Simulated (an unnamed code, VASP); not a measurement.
## WSe2 in VASP and in the unnamed code

File INCAR:

```
SYSTEM = WSe2
PREC     = Accurate       ! precision mode
ENCUT    = 520            ! plane-wave cutoff, eV
EDIFF    = 1E-7           ! SCF threshold, eV
ISMEAR   = 0              ! smearing method
SIGMA    = 0.01           ! smearing width, eV
LREAL    = .FALSE.        ! projectors in reciprocal space
LASPH    = .TRUE.         ! aspherical terms in the spheres
NELM     = 100            ! most SCF steps
ALGO     = Normal         ! electronic algorithm
ISIF     = 2              ! what is computed and relaxed
LWAVE    = .FALSE.        ! write WAVECAR
LCHARG   = .TRUE.         ! write CHGCAR
LDIPOL   = .TRUE.       
IDIPOL   = 3            
DIPOL    = 0.5 0.5 0.288
GGA      = PE             ! functional
LELF     = .TRUE.         ! ELF
LVHAR    = .TRUE.       
LVACPOTAV= .TRUE.       
NBANDS   = 20             ! bands
```

Contents of KPOINTS:

```
Automatic mesh
0
G
  12 12 1
  0 0 0
```

The input POSCAR:

```
WSe2
1.0
    3.3144224108      0.0000000000      0.0000000000
   -1.6572112054      2.8703740066      0.0000000000
    0.0000000000      0.0000000000     31.2377754424
W Se
1 2
Direct
    0.3333333333      0.6666666667      0.2881127056
    0.6666666667      0.3333333333      0.3412818173
    0.6666666667      0.3333333333      0.2349435939
```

Input for the unnamed code:

```yaml
crystal:
  lattice:
    - [3.3144224108, 0.0, 0.0]
    - [-1.6572112054, 2.8703740066, 0.0]
    - [0.0, 0.0, 31.2377754424]
  atoms:
    - { symbol: W, position: [0.3333333333, 0.6666666667, 0.2881127056] }
    - { symbol: Se, position: [0.6666666667, 0.3333333333, 0.3412818173] }
    - { symbol: Se, position: [0.6666666667, 0.3333333333, 0.2349435939] }
  periodic: [true, true, false]
kpoints:
  mp_grid: { grid: [12, 12, 1] }
  band_path:
    path: [[0.0, 0.0, 0.0], [0.5, 0.0, 0.0], [0.3333333333, 0.3333333333, 0.0]]
    npoints: 1
hamiltonian:
  xc: pbe
scf:
  occupations: { method: fixed }
  n_extra_bands: 4
output:
  forces: true
  stress: true
  eigenvalues: true
```

Alike in both runs: task single point; functional PBE; k mesh 12 × 12 × 1; no spin polarisation.

|  | VASP | unnamed code |
| --- | --- | --- |
| version | VASP 6.6.1 | unnamed code |
| potentials or method | VASP PAW PBE potentials, release 64 (W_sv, Se) | plane waves, PAW |
| plane-wave cutoff (eV) | 520 | 420 |
| occupations | gaussian, width 0.01 eV | fixed |
| valence electrons in the cell | 26 | 46 |

VASP gave:

```
gap on the k mesh at the Fermi level (eV) : 1.53
rms of the force components (eV/Å)        : 0.182
```

Q: What did the unnamed code give for the same quantities?

A: gap on the k mesh at the Fermi level (eV): 1.53; rms of the force components (eV/Å): 0.160.

Atom by atom the forces differ by 0.022 eV/Å (rms over components). VASP's potentials hold 26 valence electrons a cell and the unnamed code's 46, so a difference there can come from the potentials and not from the codes.

Spin-orbit coupling is off throughout.

Time and hardware:

|  | VASP | unnamed code |
| --- | --- | --- |
| wall time | not given | 9.8 s |
| run on | 1 core | 2 threads |
| processor | Intel Xeon Platinum 8259CL (Skylake/Cascade Lake) | Arm Neoverse V1 |
| launch command | `mpirun -np 1 vasp_std > vasp.out` | `dft run input.yaml --threads 2 --pin off --max-ram 2764MiB --backend cpu --events-out ev --progress --plain --runs-dir out` |

Each run was timed once on a shared host, so it is rough. A time includes anything else that the run computed. The unnamed code was a development build. These times show the scale of the cost.
